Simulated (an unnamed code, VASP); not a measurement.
## Na2S: VASP beside the unnamed code

```
S Na
1.0
     0.00000    3.27350    3.27350
     3.27350    0.00000    3.27350
     3.27350    3.27350    0.00000
S Na
1 2
Direct
  0.00245 0.99582 0.99954
  0.74286 0.74676 0.75882
  0.26369 0.24206 0.24239
```

Change from the starting cell: atoms moved at random, drawn with an rms of 0.05 Å.

Alike in both runs: task single point; functional PBE; k mesh 7 × 7 × 7; occupations fermi-dirac, width 0.05 eV; no spin polarisation.

|  | VASP | unnamed code |
| --- | --- | --- |
| version | VASP 6.6.1 | unnamed code |
| potentials or method | VASP PAW PBE potentials, release 64 (S, Na_pv), cutoff 500 eV | all-electron LAPW, scalar-relativistic |

VASP gave:

| Property | Result |
| --- | --- |
| gap on the k mesh at the Fermi level (eV) | 2.45 |
| least direct gap on the mesh (eV) | 2.45 |
| pressure (GPa) | 0.3 |
| traceless stress, the component that is largest in VASP (GPa) | 0.22 |
| rms of the force components (eV/Å) | 0.063 |

Task: Estimate the unnamed code's values.

Result: gap on the k mesh at the Fermi level (eV): 2.45; least direct gap on the mesh (eV): 2.45; pressure (GPa): 0.3; traceless stress, the component that is largest in VASP (GPa): 0.21; rms of the force components (eV/Å): 0.062.

Atom by atom the forces differ by 0.000 eV/Å (rms over components). The unnamed code ran all-electron here, and VASP with PAW potentials.

Cost of the runs:

- unnamed code: 26 s of wall time on 2 threads of an Arm Neoverse V2, started by `dft run input.yaml --threads 2 --pin off --max-ram 6144MiB --backend cpu --events-out ev --progress --plain --runs-dir out`.

Each run was timed once on a host shared with other jobs, which can slow it. A time includes anything else that the run computed. The unnamed code was a development build. These times show the scale of the cost.
